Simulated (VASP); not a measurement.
Here is a VASP 6.6.1 calculation.

INCAR

```
PREC     = Accurate       # precision mode
ENCUT    = 520            # plane-wave cutoff, eV
EDIFF    = 1E-6           # SCF threshold, eV
ISMEAR   = -1             # smearing method
SIGMA    = 0.0668         # smearing width, eV
LREAL    = F              # projectors in reciprocal space
LASPH    = T              # aspherical terms in the spheres
NELM     = 150            # most SCF steps
ALGO     = Normal         # electronic algorithm
ISIF     = 2              # what is computed and relaxed
LWAVE    = F              # write WAVECAR
LCHARG   = F              # write CHGCAR
ISPIN    = 2              # spin polarisation
MAGMOM   = 0.01 0.1 0.07 0.07 0.05 0.08 0.08 1.32 0.02 # initial moments
LORBIT   = 11             # projections on sites
LMAXMIX  = 4              # l up to which the mixer works
LDAU     = T              # DFT+U
LDAUTYPE = 2            
LDAUL    = -1 -1 2 2      # shell
LDAUU    = 0 0 3.82 2.16  # U, eV
LDAUJ    = 0 0 0 0      
LDAUPRINT= 1            
GGA      = PE             # functional
NELECT   = 74.0         
NBANDS   = 50             # bands
```

KPOINTS

```
Automatic mesh
0
Gamma
  4 5 4
  0 0 0.5
```

The input POSCAR:

```
CaCuPdF6
1.0
    2.8351590000      4.7427610000      0.0013260000
   -2.8199660000      4.7339900000      0.0127820000
   -2.8357660000      1.5827020000      5.1956640000
Ca F Pd Cu
1 6 1 1
Direct
    0.5013490000      0.0060760000      0.4952210000
    0.2488660000      0.8390080000      0.7889670000
    0.8960500000      0.4795860000      0.7907710000
    0.6303530000      0.1153050000      0.7927970000
    0.7463390000      0.1682860000      0.2115440000
    0.0704330000      0.5506020000      0.2063430000
    0.3588570000      0.8962350000      0.2011590000
    0.0334420000      0.9706530000      0.0197430000
    0.7368830000      0.5075540000      0.1866540000
```

Potentials or basis: VASP PAW PBE potentials, release 64 (Ca_sv, F, Pd, Cu).

Command:

```console
$ cat potpaw_PBE.64/Ca_sv/POTCAR potpaw_PBE.64/F/POTCAR potpaw_PBE.64/Pd/POTCAR potpaw_PBE.64/Cu/POTCAR > POTCAR
$ mpirun -np 1 vasp_std > vasp.out
```

Problem. What does it give for the net moment?

Solution. 2.00 μB per cell.

Problem. Estimate the largest force.

Solution. 5.517 eV/Å.

Problem. What does it give for the site moments?

Solution. Ca +0.01; F +0.08, +0.06, +0.05, +0.04, +0.07; Pd +1.60; Cu +0.02 μB.

Forces in eV/Å, atoms in the order of the input:
```
Ca  -0.051 -0.092  1.027
F    1.360  0.588 -1.391
F   -0.591  0.218 -0.950
F    0.286 -0.725 -0.898
F    0.230 -2.201  1.254
F    1.548 -1.665  2.254
F    1.740  4.034  3.176
Pd  -3.360 -1.812 -3.983
Cu  -1.162  1.655 -0.489
```

Caveat: the cell carries a net charge on a neutralising background, which shifts energy and pressure. The state reached can hang on the start; a lower one may exist.

Run time: the PBE+U single point behind this (9 atoms in its input) took 11 min of wall time on one MPI rank of Intel Xeon Platinum 8488C (Sapphire Rapids). The host was shared, so the time is rough.
